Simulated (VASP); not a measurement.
# DyMgF (P3m1) in VASP: relaxation of cell and atoms with PBE

Aim: the relaxation of cell and atoms of DyMgF with PBE.

All numbers are computed with VASP 6.6.1; they aren't measurements. Logs are shortened: lines on timing, memory, paths and dates and some standing lists are left out, and cuts for length are marked.

## 1. The cell of the first run

It takes space group P3m1 (No. 156, trigonal). The conventional cell has a = 3.407 Å, b = 3.407 Å, c = 6.289 Å, α = 90.00°, β = 90.00°, γ = 120.00°. Dy (site symmetry 3m) has 3 F at 2.56 Å and 3 Mg at 3.25 Å and 6 Dy at 3.41 Å within 3.5 Å. Within 2.7 Å of Mg (site symmetry 3m) lie 1 F at 2.07 Å. F (site symmetry 3m) has 1 Mg at 2.07 Å and 3 Dy at 2.56 Å within 2.7 Å.

The cell was generated, and may not be a known phase.

## 2. Relaxation of cell and atoms, PBE

Input file INCAR:

```
SYSTEM = DyMgF
  PREC = Accurate
  ENCUT = 600
  EDIFF = 1E-7
  ISMEAR = 0
  SIGMA = 0.1
  LREAL = .FALSE.
  LASPH = .TRUE.
  NELM = 200
  ALGO = Normal
  ISIF = 3
  LWAVE = .FALSE.
  LCHARG = .FALSE.
  GGA = PE
  IBRION = 2
  NSW = 100
  EDIFFG = -0.01
  GGA_COMPAT = .FALSE.
  NELMIN = 4
  LMAXMIX = 6
```

Input file KPOINTS:

```
Automatic mesh
0
G
  12 12 6
  0 0 0
```

Input file POSCAR:

```
DyMgF
1.0
    3.4073365772      0.0000000000      0.0000000000
   -1.7036682886      2.9508400351      0.0000000000
    0.0000000000      0.0000000000      6.2885256347
Dy Mg F
1 1 1
Direct
    0.0000000000      0.0000000000      0.2801699055
    0.6666666667      0.3333333333      0.8679668952
    0.6666666667      0.3333333333      0.5395113293
```

Potentials or basis: VASP PAW PBE potentials, release 64 (Dy_3, Mg, F), 4f in core.

The run is started by

```bash
$ cat potpaw_PBE.64/Dy_3/POTCAR potpaw_PBE.64/Mg/POTCAR potpaw_PBE.64/F/POTCAR > POTCAR
$ mpirun -np 1 vasp_std > vasp.out
```

OUTCAR:

```text
SYSTEM = DyMgF
   PREC = Accurate
   ENCUT = 600
   EDIFF = 1E-7
   ISMEAR = 0
   LREAL = .FALSE.
   LASPH = .TRUE.
   NELM = 200
   ISIF = 3
   GGA = PE
   IBRION = 2
   NSW = 100
   EDIFFG = -0.01
   NELMIN = 4

 ion  position               nearest neighbor table
   1  0.000  0.000  0.280-   3 2.56   3 2.56   3 2.56   2 3.25   2 3.25   2 3.25
   2  0.667  0.333  0.868-   3 2.07   1 3.25   1 3.25   1 3.25
   3  0.667  0.333  0.540-   2 2.07   1 2.56   1 2.56   1 2.56

  LATTYP: Found a hexagonal cell.
 ALAT       =     3.4073365772
 C/A-ratio  =     1.8455839311

  Lattice vectors:

 A1 = (   3.4073365772,   0.0000000000,   0.0000000000)
 A2 = (  -1.7036682886,   2.9508400351,   0.0000000000)
 A3 = (   0.0000000000,   0.0000000000,   6.2885256347)

Analysis of symmetry for initial positions (statically):
=====================================================================
 Subroutine PRICEL returns:
 Original cell was already a primitive cell.

 Routine SETGRP: Setting up the symmetry group for a
 hexagonal supercell.

 Subroutine GETGRP returns: Found  6 space group operations
 (whereof  6 operations were pure point group operations)
 out of a pool of 24 trial point group operations.

The static configuration has the point symmetry C_3v.

Analysis of symmetry for dynamics (positions and initial velocities):
=====================================================================
 Subroutine PRICEL returns:
 Original cell was already a primitive cell.

 Routine SETGRP: Setting up the symmetry group for a
 hexagonal supercell.

 Subroutine GETGRP returns: Found  6 space group operations
 (whereof  6 operations were pure point group operations)
 out of a pool of 24 trial point group operations.

The dynamic configuration has the point symmetry C_3v.

 Subroutine INISYM returns: Found  6 space group operations
 (whereof  6 operations are pure point group operations),
 and found     1 'primitive' translations

----------------------------------------------------------------------------------------

                                     Primitive cell

  volume of cell :      63.2280

  direct lattice vectors                    reciprocal lattice vectors
     3.407336577  0.000000000  0.000000000     0.293484362  0.169443275  0.000000000
    -1.703668289  2.950840035  0.000000000     0.000000000  0.338886550  0.000000000
     0.000000000  0.000000000  6.288525635     0.000000000  0.000000000  0.159019786

  length of vectors
     3.407336577  3.407336577  6.288525635     0.338886550  0.338886550  0.159019786

  position of ions in fractional coordinates (direct lattice)
     0.000000000  0.000000000  0.280169906
     0.666666667  0.333333333  0.867966895
     0.666666667  0.333333333  0.539511329

  ion indices of the primitive-cell ions
   primitive index   ion index
                 1           1
                 2           2
                 3           3

----------------------------------------------------------------------------------------

 KPOINTS: Automatic mesh

Automatic generation of k-mesh.
 Grid dimensions read from file:
 generate k-points for:   12   12    6

 Generating k-lattice:

  Cartesian coordinates                     Fractional coordinates (reciprocal lattice)
     0.024457030  0.014120273  0.000000000     0.083333333 -0.000000000  0.000000000
     0.000000000  0.028240546  0.000000000     0.000000000  0.083333333  0.000000000
     0.000000000  0.000000000  0.026503298     0.000000000  0.000000000  0.166666667

  Length of vectors
     0.028240546  0.028240546  0.026503298

  Shift w.r.t. Gamma in fractional coordinates (k-lattice)
     0.000000000  0.000000000  0.000000000

 Subroutine IBZKPT returns following result:
 ===========================================

 Found    100 irreducible k-points:

 Following reciprocal coordinates:
            Coordinates               Weight
  0.000000  0.000000  0.000000      1.000000
  0.083333  0.000000  0.000000      6.000000
  0.166667  0.000000  0.000000      6.000000
  0.250000  0.000000  0.000000      6.000000
  0.333333  0.000000  0.000000      6.000000
  0.416667  0.000000  0.000000      6.000000
[... 16 lines left out ...]
  0.166667  0.000000  0.166667      6.000000
  0.000000  0.166667  0.166667      6.000000
 [... further k-points ...]
   k-points           NKPTS =    100   k-points in BZ     NKDIM =    100   number of bands    NBANDS=     13
   number of dos      NEDOS =    301   number of ions     NIONS =      3
   total plane-waves  NPLWV =  39200
   dimension x,y,z NGX =    28 NGY =   28 NGZ =   50
   dimension x,y,z NGXF=    56 NGYF=   56 NGZF=  100
   ions per type =               1   1   1
   NGX,Y,Z   is equivalent  to a cutoff of  13.66, 13.66, 13.22 a.u.
   NGXF,Y,Z  is equivalent  to a cutoff of  27.32, 27.32, 26.44 a.u.
 SYSTEM =  DyMgF
   PREC   = accura    normal or accurate (medium, high low for compatibility)
   ISTART =      0    job   : 0-new  1-cont  2-samecut
   ICHARG =      2    charge: 1-file 2-atom 10-const
   ISPIN  =      1    spin polarized calculation?
   LNONCOLLINEAR =      F non collinear calculations
   LSORBIT =      F    spin-orbit coupling
   LASPH  =      T    aspherical Exc in radial PAW
   ENCUT  =  600.0 eV  44.10 Ry    6.64 a.u.   6.81  6.81 12.56*2*pi/ulx,y,z
   NELM   =    200;   NELMIN=  4; NELMDL= -5     # of ELM steps
   EDIFF  = 0.1E-06   stopping-criterion for ELM
   LREAL  =      F    real-space projection
   EDIFFG = -.1E-01   stopping-criterion for IOM
   NSW    =    100    number of steps for IOM
   IBRION =      2    ionic relax: 0-MD 1-quasi-New 2-CG
   NFREE  =      1    steps in history (QN), initial steepest desc. (CG)
   ISIF   =      3    stress and relaxation
   ISYM   =      2    0-nonsym 1-usesym 2-fastsym
   POTIM  = 0.5000    time-step for ionic-motion
   TEBEG  =    0.0;   TEEND  =   0.0 temperature during run
   PSTRESS=    0.0 pullay stress
   NELECT =      18.0000    total number of electrons
   NUPDOWN=      -1.0000    fix difference up-down
   EMIN   =  10.00;   EMAX   =-10.00  energy-range for DOS
   EFERMI =   0.00;   METHOD = LEGACY
   ISMEAR =     0;   SIGMA  =   0.10  broadening in eV -4-tet -1-fermi 0-gaus
   EFERMI_NEDOS =   21; number of points for ismear=-14 and -15
   IALGO  =     38    algorithm
   IMIX   =      4    mixing-type and parameters
     AMIX     =   0.40;   BMIX     =  1.00
     AMIX_MAG =   1.60;   BMIX_MAG =  1.00
  volume/ion in A,a.u.               =      21.08       142.23
  Fermi-wavevector in a.u.,A,eV,Ry     =   1.076951  2.035142 15.780347  1.159823
  Thomas-Fermi vector in A             =   2.212849
   LORBIT       =      0    0 simple, 1 ext, 2 COOP (PROOUT), +10 PAW based schemes
   GGA     = PE    functional components
   LHFCALC =     F    Hartree Fock is set to
   AEXX    =    0.0000 exact exchange contribution
   IVDW    =     0    specifies the selected vdW correction
   LEPSILON=     F    determine dielectric tensor
   LRPA    =     F    only Hartree local field effects (RPA)
 conjugate gradient relaxation of ions
 non-spin polarized calculation
 Gauss-broadening in eV      SIGMA  =   0.10
  energy-cutoff  :      600.00
  volume of cell :       63.23
 maximum number of plane-waves:      2130
   NGX = 13   NGY = 13   NGZ = 25

--------------------------------------- Ionic step        1  -------------------------------------------

 number of electron      18.0000007 magnetization

 Free energy of the ion-electron system (eV)
  ---------------------------------------------------
  ext. energy  EPLUGINS =         0.00000000
  ---------------------------------------------------
  free energy    TOTEN  =       -12.46329889 eV

  energy without entropy =      -12.45295419  energy(sigma->0) =      -12.45812654

------------------------ aborting loop because EDIFF is reached ----------------------------------------

  FORCE on cell =-STRESS in cart. coord.  units (eV):
  Direction    XX          YY          ZZ          XY          YZ          ZX
  --------------------------------------------------------------------------------------
  -------------------------------------------------------------------------------------
  Total        0.0256001      0.0256001     -0.2495528     -0.0000000      0.0000000     -0.0000000
  in kB        0.6486994      0.6486994     -6.3235866     -0.0000000      0.0000000     -0.0000000
  external PRESSURE =      -1.6753959 kB  Pullay stress =       0.0000000 kB
[... 133 lines left out ...]
  energy  without entropy=      -12.4549162259  energy(sigma->0) =      -12.46008860

--------------------------------------- Ionic step        5  -------------------------------------------

 number of electron      18.0000005 magnetization

 Free energy of the ion-electron system (eV)
  ---------------------------------------------------
  ext. energy  EPLUGINS =         0.00000000
  ---------------------------------------------------
  free energy    TOTEN  =       -12.46526312 eV

  energy without entropy =      -12.45492299  energy(sigma->0) =      -12.46009305

 E-fermi :   3.2904     XC(G=0):  -9.2599

 val. band max:        3.2869234919   @ k =   0.2500   0.2500   0.3333
 cond. band min:       3.2980171873   @ k =   0.2500   0.2500   0.5000
 fundamental gap:      0.0110936953
 Fermi energy:         3.2904278333

 k-point     1 :       0.0000    0.0000    0.0000
  band No.  band energies     occupation
      1     -22.5930      2.00000
      2     -20.2753      2.00000
      3     -19.9692      2.00000
      4     -19.9692      2.00000
      5      -4.7360      2.00000
      6      -3.5064      2.00000
      7      -3.5064      2.00000
      8      -1.7008      2.00000
      9       1.9820      2.00000
     10       4.7935      0.00000
     11       5.4532      0.00000
     12       5.4532      0.00000
     13       6.6768      0.00000
[... 353 lines left out ...]
 k-point    24 :       0.0000    0.1667    0.1667
  band No.  band energies     occupation
      1     -22.5624      2.00000
      2     -20.3448      2.00000
      3     -20.0785      2.00000
      4     -20.0132      2.00000
      5      -4.6685      2.00000
      6      -3.7731      2.00000
      7      -3.5402      2.00000
      8      -0.9449      2.00000
      9       2.2694      2.00000
     10       4.3347      0.00000
     11       5.0093      0.00000
     12       6.0930      0.00000
     13       6.7388      0.00000

 [... further k-points ...]

------------------------ aborting loop because EDIFF is reached ----------------------------------------

  FORCE on cell =-STRESS in cart. coord.  units (eV):
  Direction    XX          YY          ZZ          XY          YZ          ZX
  --------------------------------------------------------------------------------------
  -------------------------------------------------------------------------------------
  Total       -0.0175028     -0.0175028      0.0122195      0.0000000      0.0000000      0.0000000
  in kB       -0.4437192     -0.4437192      0.3097797      0.0000000      0.0000000      0.0000000
  external PRESSURE =      -0.1925529 kB  Pullay stress =       0.0000000 kB
[... 18 lines left out ...]
  FREE ENERGIE OF THE ION-ELECTRON SYSTEM (eV)
  ---------------------------------------------------
  free  energy   TOTEN  =       -12.4652631168 eV

  energy  without entropy=      -12.4549229877  energy(sigma->0) =      -12.46009305

 reached required accuracy - stopping structural energy minimisation
```

Run time: 5.1 min. Hardware: 1 thread of Intel Xeon Platinum 8488C (Sapphire Rapids), shared host; peak memory 0.31 GiB.

What came out:

- Free energy: -12.4653 eV
- Relaxed volume: 21.07 Å³/atom
- Relaxed cell: a = 3.415 Å, b = 3.415 Å, c = 6.257 Å, α = 90.00°, β = 90.00°, γ = 120.00°
- Space group after relaxing (to 0.1 Å): P3m1 (No. 156)
- Energy gained by relaxing: 0.7 meV/atom
- Ionic steps: 5
- Pressure after relaxing: 0.0 GPa
- Largest force after relaxing: 0.005 eV/Å
- Band gap on the k mesh: zero (bands 9 and 10 overlap by 0.18 eV)

Forces on the atoms (eV/Å):
```
Dy   0.000  0.000 -0.005
Mg   0.000  0.000  0.004
F    0.000  0.000  0.001
```

The path:
| step | energy change (eV) | largest force (eV/Å) | pressure (GPa) | volume (Å³) |
| --- | --- | --- | --- | --- |
| 1 | 0.0000 | 0.1353 | -0.17 | 63.23 |
| 2 | -0.0016 | 0.0635 | 0.06 | 63.03 |
| 3 | -0.0018 | 0.0242 | 0.19 | 62.92 |
| 4 | -0.0020 | 0.0064 | 0.05 | 63.13 |
| 5 | -0.0020 | 0.0050 | -0.02 | 63.20 |

Final structure:
```yaml
crystal:
  lattice:
    - [3.41506, 0.00000, 0.00000]
    - [-1.70753, 2.95753, 0.00000]
    - [0.00000, 0.00000, 6.25723]
  atoms:
    - { symbol: Dy, position: [0.00000, 0.00000, 0.28104] }
    - { symbol: Mg, position: [0.66667, 0.33333, 0.86588] }
    - { symbol: F, position: [0.66667, 0.33333, 0.54073] }
```

Levels at points of the mesh, in eV from the Fermi level:
| k point | band 6 | band 7 | band 8 | band 9 | band 10 | band 11 | band 12 | band 13 |
| --- | --- | --- | --- | --- | --- | --- | --- | --- |
| (0.00, 0.00, 0.00) | -6.80 | -6.80 | -4.99 | -1.31 | 1.50 | 2.16 | 2.16 | 3.39 |
| (0.50, 0.00, 0.00) | -7.65 | -6.94 | -1.48 | -1.11 | -0.17 | 2.17 | 3.57 | 4.39 |
| (0.00, 0.00, 0.50) | -6.80 | -6.80 | -4.18 | -2.39 | 0.83 | 2.16 | 2.16 | 4.37 |
| (0.50, 0.00, 0.50) | -7.63 | -6.94 | -1.44 | -1.24 | -0.02 | 2.82 | 3.19 | 3.61 |

Caveat: spin-orbit coupling is left out, which moves the levels of the heavy elements; the 4f electrons are frozen in the core, so they carry no moment and show no levels; the run has no spin polarisation.
